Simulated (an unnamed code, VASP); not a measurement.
# LaSiO in VASP and in the unnamed code

```
La Si O
1.0
     5.01588    0.00000    0.00000
     0.00000    5.01588    0.00000
     0.00000    0.00000    4.48927
La Si O
2 2 2
Direct
  0.00000 0.00000 0.00000
  0.50000 0.50000 0.00000
  0.50000 0.00000 0.51857
  0.00000 0.50000 0.48143
  0.50000 0.00000 0.13069
  0.00000 0.50000 0.86931
```

Change from the starting cell: species swapped into the GdSiRu type (P4/nmm, No. 129).

Alike in both runs: functional PBE; k mesh 8 × 8 × 8; occupations gaussian, width 0.1 eV; no spin polarisation.

The unnamed code relaxed the structure, and its values are those at the end. VASP's run is a single point on that final structure, the one shown.

```csv
,VASP,unnamed code
version,VASP 6.6.1,unnamed code
potentials or method,"VASP PAW PBE potentials, release 64 (La, Si, O)","scalar-relativistic, plane waves, PAW"
plane-wave cutoff (eV),520,420
valence electrons in the cell,42,42
```

|  | VASP | unnamed code | unnamed code less VASP |
| --- | --- | --- | --- |
| gap on the k mesh at the Fermi level (eV) | none | none | - |
| pressure (GPa) | -0.1 | 0.0 | +0.08 |
| rms of the force components (eV/Å) | 0.031 | 0.004 | -0.0273 |

A gap of «none» marks a metal or a gap that the smearing closes. With one functional, cell and mesh, what is left measures potentials, basis and numerics.

Neither program's run includes spin-orbit coupling.

Run times:

|  | VASP | unnamed code |
| --- | --- | --- |
| wall time | not given | 211 s |
| run on | 1 core | 1 thread |
| processor | AMD EPYC 9R45 (Zen 5) | Intel Xeon at 2.5 GHz (Skylake/Cascade Lake) |
| launch command | `mpirun -np 1 vasp_std > vasp.out` | `dft run input.yaml --threads 1 --pin off --max-ram 2560MiB --backend cpu --events-out ev --progress --plain --runs-dir out` |

Each time is that of a single run on a host shared with other jobs, which can slow it. The unnamed code's time covers its whole relaxation, of 5 steps. The unnamed code was a development build.
